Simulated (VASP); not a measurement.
# Pt (Fm-3m) in VASP: notebook

Pt is run at these levels: PBE; tasks: single point.

Program: VASP 6.6.1. These are calculated values, not measurements. Logs are shortened: lines on timing, memory, paths and dates and some standing lists are left out, and cuts for length are marked.

**1. The cell of the first run**

It takes space group Fm-3m (No. 225, cubic). Conventional cell: a = 3.970 Å, b = 3.970 Å, c = 3.970 Å, α = 90.00°, β = 90.00°, γ = 90.00°. Pt (site symmetry m-3m) has 12 Pt at 2.81 Å within 3.7 Å.

**2. Single point, PBE**

INCAR

```
PREC = Accurate
ENCUT = 500
EDIFF = 1E-6
ISMEAR = 0
SIGMA = 0.1
LREAL = F
LASPH = T
NELM = 120
ALGO = Normal
ISIF = 2
LWAVE = F
LCHARG = T
GGA = PE
LELF = T
LVHAR = T
NBANDS = 11
GGA_COMPAT = F
```

KPOINTS

```
regular mesh
0
Gamma
  18 18 18
```

POSCAR

```
Pt
1.0
    0.0000000000      1.9849647118      1.9849647118
    1.9849647118      0.0000000000      1.9849647118
    1.9849647118      1.9849647118      0.0000000000
Pt
1
Direct
    0.0000000000      0.0000000000      0.0000000000
```

Potentials or basis: VASP PAW PBE potentials, release 64 (Pt).

On the command line:

```sh
cat potpaw_PBE.64/Pt/POTCAR > POTCAR
mpirun -np 1 vasp_std > vasp.out
```

OUTCAR:

```text
PREC = Accurate
   ENCUT = 500
   EDIFF = 1E-6
   ISMEAR = 0
   LREAL = F
   LASPH = T
   NELM = 120
   ISIF = 2
   GGA = PE

 ion  position               nearest neighbor table
   1  0.000  0.000  0.000-

  LATTYP: Found a face centered cubic cell.
 ALAT       =     3.9699294236

  Lattice vectors:

 A1 = (   0.0000000000,   1.9849647118,   1.9849647118)
 A2 = (   1.9849647118,   0.0000000000,   1.9849647118)
 A3 = (   1.9849647118,   1.9849647118,   0.0000000000)

Analysis of symmetry for initial positions (statically):
=====================================================================
 Subroutine PRICEL returns:
 Original cell was already a primitive cell.

 Routine SETGRP: Setting up the symmetry group for a
 face centered cubic supercell.

 Subroutine GETGRP returns: Found 48 space group operations
 (whereof 48 operations were pure point group operations)
 out of a pool of 48 trial point group operations.

The static configuration has the point symmetry O_h .

Analysis of symmetry for dynamics (positions and initial velocities):
=====================================================================
 Subroutine PRICEL returns:
 Original cell was already a primitive cell.

 Routine SETGRP: Setting up the symmetry group for a
 face centered cubic supercell.

 Subroutine GETGRP returns: Found 48 space group operations
 (whereof 48 operations were pure point group operations)
 out of a pool of 48 trial point group operations.

The dynamic configuration has the point symmetry O_h .

 Subroutine INISYM returns: Found 48 space group operations
 (whereof 48 operations are pure point group operations),
 and found     1 'primitive' translations

----------------------------------------------------------------------------------------

                                     Primitive cell

  volume of cell :      15.6419

  direct lattice vectors                    reciprocal lattice vectors
     0.000000000  1.984964712  1.984964712    -0.251893647  0.251893647  0.251893647
     1.984964712  0.000000000  1.984964712     0.251893647 -0.251893647  0.251893647
     1.984964712  1.984964712  0.000000000     0.251893647  0.251893647 -0.251893647

  length of vectors
     2.807164016  2.807164016  2.807164016     0.436292594  0.436292594  0.436292594

  position of ions in fractional coordinates (direct lattice)
[... 80 lines left out ...]
   NSW    =      0    number of steps for IOM
   IBRION =     -1    ionic relax: 0-MD 1-quasi-New 2-CG
   NFREE  =      0    steps in history (QN), initial steepest desc. (CG)
   ISIF   =      2    stress and relaxation
   ISYM   =      2    0-nonsym 1-usesym 2-fastsym
   POTIM  = 0.5000    time-step for ionic-motion
   TEBEG  =    0.0;   TEEND  =   0.0 temperature during run
   PSTRESS=    0.0 pullay stress
   NELECT =      10.0000    total number of electrons
   NUPDOWN=      -1.0000    fix difference up-down
   EMIN   =  10.00;   EMAX   =-10.00  energy-range for DOS
   EFERMI =   0.00;   METHOD = LEGACY
   ISMEAR =     0;   SIGMA  =   0.10  broadening in eV -4-tet -1-fermi 0-gaus
   EFERMI_NEDOS =   21; number of points for ismear=-14 and -15
   IALGO  =     38    algorithm
   IMIX   =      4    mixing-type and parameters
     AMIX     =   0.40;   BMIX     =  1.00
     AMIX_MAG =   1.60;   BMIX_MAG =  1.00
  volume/ion in A,a.u.               =      15.64       105.56
  Fermi-wavevector in a.u.,A,eV,Ry     =   1.410302  2.665084 27.061321  1.988951
  Thomas-Fermi vector in A             =   2.532269
   LORBIT       =      0    0 simple, 1 ext, 2 COOP (PROOUT), +10 PAW based schemes
   GGA     = PE    functional components
   LHFCALC =     F    Hartree Fock is set to
   AEXX    =    0.0000 exact exchange contribution
   IVDW    =     0    specifies the selected vdW correction
   LEPSILON=     F    determine dielectric tensor
   LRPA    =     F    only Hartree local field effects (RPA)
 non-spin polarized calculation
 Gauss-broadening in eV      SIGMA  =   0.10
  energy-cutoff  :      500.00
  volume of cell :       15.64
 maximum number of plane-waves:       411
   NGX = 11   NGY = 11   NGZ = 11

 number of electron      10.0000002 magnetization

 Free energy of the ion-electron system (eV)
  ---------------------------------------------------
  ext. energy  EPLUGINS =         0.00000000
  ---------------------------------------------------
  free energy    TOTEN  =        -6.09996686 eV

  energy without entropy =       -6.08869422  energy(sigma->0) =       -6.09433054

 E-fermi :  10.5760     XC(G=0): -13.2723

 val. band max:       10.5757004064   @ k =  -0.3333   0.3889   0.1111
 cond. band min:      10.5866455355   @ k =   0.4444   0.1111   0.0000
 fundamental gap:      0.0109451291
 Fermi energy:        10.5760324418

 k-point     1 :       0.0000    0.0000    0.0000
  band No.  band energies     occupation
      1       0.7646      2.00000
      2       7.0053      2.00000
      3       7.0053      2.00000
      4       7.0053      2.00000
      5       9.0336      2.00000
      6       9.0336      2.00000
      7      25.3116      0.00000
      8      30.0716      0.00000
      9      30.0716      0.00000
     10      30.0716      0.00000
     11      35.2843      0.00000
[... 309 lines left out ...]
 k-point    24 :      -0.2222    0.0556    0.0000
  band No.  band energies     occupation
      1       2.7517      2.00000
      2       6.5447      2.00000
      3       7.3779      2.00000
      4       7.4414      2.00000
      5       8.8583      2.00000
      6       9.4968      2.00000
      7      24.0556      0.00000
      8      27.0444      0.00000
      9      31.2591      0.00000
     10      32.7732      0.00000
     11      33.9766      0.00000

 [... further k-points ...]

------------------------ aborting loop because EDIFF is reached ----------------------------------------

  FORCE on cell =-STRESS in cart. coord.  units (eV):
  Direction    XX          YY          ZZ          XY          YZ          ZX
  --------------------------------------------------------------------------------------
  -------------------------------------------------------------------------------------
  Total       -0.0429037     -0.0429037     -0.0429037      0.0000000     -0.0000000      0.0000000
  in kB       -4.3945762     -4.3945762     -4.3945762      0.0000000     -0.0000000      0.0000000
  external PRESSURE =      -4.3945762 kB  Pullay stress =       0.0000000 kB

 VOLUME and BASIS-vectors are now :
 -----------------------------------------------------------------------------
  energy-cutoff  :      500.00
  volume of cell :       15.64
      direct lattice vectors                 reciprocal lattice vectors
     0.000000000  1.984964712  1.984964712    -0.251893647  0.251893647  0.251893647
     1.984964712  0.000000000  1.984964712     0.251893647 -0.251893647  0.251893647
     1.984964712  1.984964712  0.000000000     0.251893647  0.251893647 -0.251893647

 POSITION                                       TOTAL-FORCE (eV/Angst)
 -----------------------------------------------------------------------------------
      0.00000      0.00000      0.00000         0.000000      0.000000      0.000000
 -----------------------------------------------------------------------------------
    total drift:                                0.000000     -0.000000     -0.000000

  FREE ENERGIE OF THE ION-ELECTRON SYSTEM (eV)
  ---------------------------------------------------
  free  energy   TOTEN  =        -6.0999668606 eV

  energy  without entropy=       -6.0886942208  energy(sigma->0) =       -6.09433054
```

OSZICAR:

```text
N       E                     dE             d eps       ncg     rms          rms(c)
DAV:   1     0.377638268359E+02    0.37764E+02   -0.51666E+03  4429   0.809E+02
DAV:   2    -0.588826762263E+01   -0.43652E+02   -0.41744E+02  4975   0.171E+02
DAV:   3    -0.648015574583E+01   -0.59189E+00   -0.58852E+00  4970   0.188E+01
DAV:   4    -0.648253048799E+01   -0.23747E-02   -0.23746E-02  4941   0.141E+00
DAV:   5    -0.648255026726E+01   -0.19779E-04   -0.19777E-04  5034   0.119E-01    0.116E+01
DAV:   6    -0.613763379330E+01    0.34492E+00   -0.82943E-01  4593   0.717E+00    0.613E+00
DAV:   7    -0.610316990586E+01    0.34464E-01   -0.13112E-01  4947   0.278E+00    0.249E+00
DAV:   8    -0.610019288077E+01    0.29770E-02   -0.56760E-03  4650   0.639E-01    0.570E-01
DAV:   9    -0.609996468363E+01    0.22820E-03   -0.22505E-04  4791   0.128E-01    0.499E-02
DAV:  10    -0.609996704831E+01   -0.23647E-05   -0.53728E-06  5278   0.177E-02    0.666E-03
DAV:  11    -0.609996686057E+01    0.18773E-06   -0.33736E-08  2598   0.181E-03
   1 F= -.60999669E+01 E0= -.60943305E+01  d E =-.112726E-01
```

stdout:

```text
POSCAR found type information on POSCAR Pt
 POSCAR found :  1 types and       1 ions
 scaLAPACK will be used
 LDA part: xc-table for (Slater+PW92), standard interpolation
 POSCAR, INCAR and KPOINTS ok, starting setup
 FFT: planning ... GRIDC
 FFT: planning ... GRID_SOFT
 FFT: planning ... GRID
 WAVECAR not read
 entering main loop
```

It took 23 s on 1 thread of Intel Xeon (Emerald Rapids), shared host; peak memory 0.15 GiB.

What came out:

- Free energy: -6.1000 eV
- Pressure: -0.4 GPa
- Band gap on the k mesh: zero (bands 5 and 6 overlap by 2.09 eV)

Caveat: spin-orbit coupling is left out, which moves the levels of the heavy elements.

**3. Single point, PBE**

INCAR is that of step 2.

KPOINTS is that of step 2.

POSCAR

```
Pt
1.0
    0.0000000000      1.9849647115      1.9849647115
    1.9849647115      0.0000000000      1.9849647115
    1.9849647115      1.9849647115      0.0000000000
Pt
1
Direct
    0.0000000000      0.0000000000      0.0000000000
```

Potentials or basis: VASP PAW PBE potentials, release 64 (Pt).

On the command line:

```sh
cat potpaw_PBE.64/Pt/POTCAR > POTCAR
mpirun -np 1 vasp_std > vasp.out
```

Wall time 44 s (1 thread of Intel Xeon (Emerald Rapids), shared host); peak memory 0.15 GiB.

The run converged. Its results:

```
Free energy            : -6.1000 eV
Pressure               : -0.4 GPa
Band gap on the k mesh : zero (bands 5 and 6 overlap by 2.09 eV)
```

Levels at points of the mesh, in eV from the Fermi level:
```tsv
k point	band 2	band 3	band 4	band 5	band 6	band 7	band 8	band 9
(0.00, 0.00, 0.00)	-3.57	-3.57	-3.57	-1.54	-1.54	14.74	19.50	19.50
(0.50, 0.00, 0.00)	-3.63	-3.63	-0.32	0.03	0.03	5.57	14.29	18.73
(0.50, 0.50, 0.00)	-6.25	-0.01	0.45	0.45	1.85	8.49	11.28	11.28
```

Caveat: spin-orbit coupling is left out, which moves the levels of the heavy elements.
